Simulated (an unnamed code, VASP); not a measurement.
**AlN: VASP beside the unnamed code**

```xyz
2
Lattice="0.0000 1.9740 1.9740 1.9740 0.0000 1.9740 1.9740 1.9740 0.0000" Properties=species:S:1:pos:R:3 pbc="T T T"
Al    1.9740    1.9740    1.9740
N     0.0000    0.0000    0.0000
```

Alike in both runs: task single point; functional HSE06; k mesh 6 × 6 × 6; occupations gaussian, width 0.02 eV; no spin polarisation.

|  | VASP | unnamed code |
| --- | --- | --- |
| version | VASP 6.6.1 | unnamed code |
| potentials or method | VASP PAW PBE potentials, release 64 (Al, N) | scalar-relativistic, plane waves, PAW |
| plane-wave cutoff (eV) | 520 | 420 |
| valence electrons in the cell | 8 | 8 |

```csv
,VASP,unnamed code,unnamed code less VASP
gap on the k mesh at the Fermi level (eV),6.51,6.43,-0.081
least direct gap on the mesh (eV),8.37,8.36,-0.004
pressure (GPa),19.7,19.6,-0.11
```

With one functional, cell and mesh, what is left measures potentials, basis and numerics. The unnamed code's warnings: stress exchange threshold loose, stress scf threshold loose.

The k mesh is coarse, so the values compare programs but aren't converged.

Time and hardware:

- unnamed code: 3.1 s of wall time on 4 threads of an Arm Neoverse V1, started by `dft run input.yaml --threads 4 --pin off --max-ram 10240MiB --backend cpu --events-out ev --progress --plain --runs-dir out`.

Each run was timed once on a host shared with other jobs, which can slow it. A time includes anything else that the run computed. The unnamed code was a development build.
